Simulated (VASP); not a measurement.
Write the native input for VASP 6.6.1 that does the following.

```yaml
Task: single point
Functional: r2SCAN
Potentials_or_basis: VASP PAW PBE potentials, release 64 (Al, Cu)
Cutoff: 520 eV
k_mesh: 18 × 18 × 8
Occupations: gaussian, width 0.1 eV
Spin: no spin polarisation
Dipole_correction: no
Further_INCAR_settings: ALGO = Normal; EDIFF = 1e-06; NBANDS = 18
```

The system is Al3Cu.

```xyz
4
Lattice="2.7738 0.0000 0.0000 0.0000 2.7738 0.0000 0.0000 0.0000 7.3641" Properties=species:S:1:pos:R:3 pbc="T T T"
Al    0.0000    0.0000    3.6821
Al    1.3869    1.3869    1.6486
Al    1.3869    1.3869    5.7155
Cu    0.0000    0.0000    0.0000
```

This cell differs from its parent crystal: strain along c alone, the other axes held: -3.0 %, then relaxed in part.

These files were run (other wordings do the same):

POSCAR

```
Al3Cu
1.0
    2.7737808625      0.0000000000      0.0000000000
    0.0000000000      2.7737808625      0.0000000000
    0.0000000000      0.0000000000      7.3641072251
Al Cu
3 1
Direct
    0.0000000000      0.0000000000      0.5000000000
    0.5000000000      0.5000000000      0.2238686167
    0.5000000000      0.5000000000      0.7761313833
    0.0000000000      0.0000000000      0.0000000000
```

INCAR.step1

```
SYSTEM = Al3Cu
ALGO = Normal
EDIFF = 1E-4
ENCUT = 520
GGA = PE
ISMEAR = 0
LASPH = .TRUE.
LCHARG = .FALSE.
LREAL = .FALSE.
LWAVE = .TRUE.
NBANDS = 18
NELM = 100
PREC = Accurate
SIGMA = 0.1
```

INCAR.step2

```
SYSTEM = Al3Cu
ALGO = Normal
EDIFF = 1E-6
ENCUT = 520
ISIF = 2
ISMEAR = 0
ISTART = 1
LASPH = .TRUE.
LCHARG = .FALSE.
LMIXTAU = .TRUE.
LREAL = .FALSE.
LWAVE = .FALSE.
METAGGA = R2SCAN
NBANDS = 18
NELM = 100
PREC = Accurate
SIGMA = 0.1
```

KPOINTS

```
k-points
0
G
  18 18 8
  0 0 0
```

Potentials or basis: VASP PAW PBE potentials, release 64 (Al, Cu).

Run with:

```console
$ cat potpaw_PBE.64/Al/POTCAR potpaw_PBE.64/Cu/POTCAR > POTCAR
$ cp INCAR.step1 INCAR
$ mpirun -np 1 vasp_std > vasp.out
$ cp INCAR.step2 INCAR
$ mpirun -np 1 vasp_std > vasp.out
```

Results of the run:

```json
{
  "Pressure": "3.2 GPa",
  "Largest force": "0.022 eV/Å",
  "Band gap on the k mesh": "zero (bands 10 and 11 overlap by 7.05 eV)"
}
```

Caveat: the cell differs from its parent crystal (strain along c alone, the other axes held: -3.0 %, then relaxed in part); the cell stands under pressure; the PAW data sets were made with another functional, which shifts forces and pressure a little.

It took 6 min on 1 thread of Intel(R) Xeon(R) 6975P-C (Granite Rapids), on a shared host, peak memory 0.38 GiB.
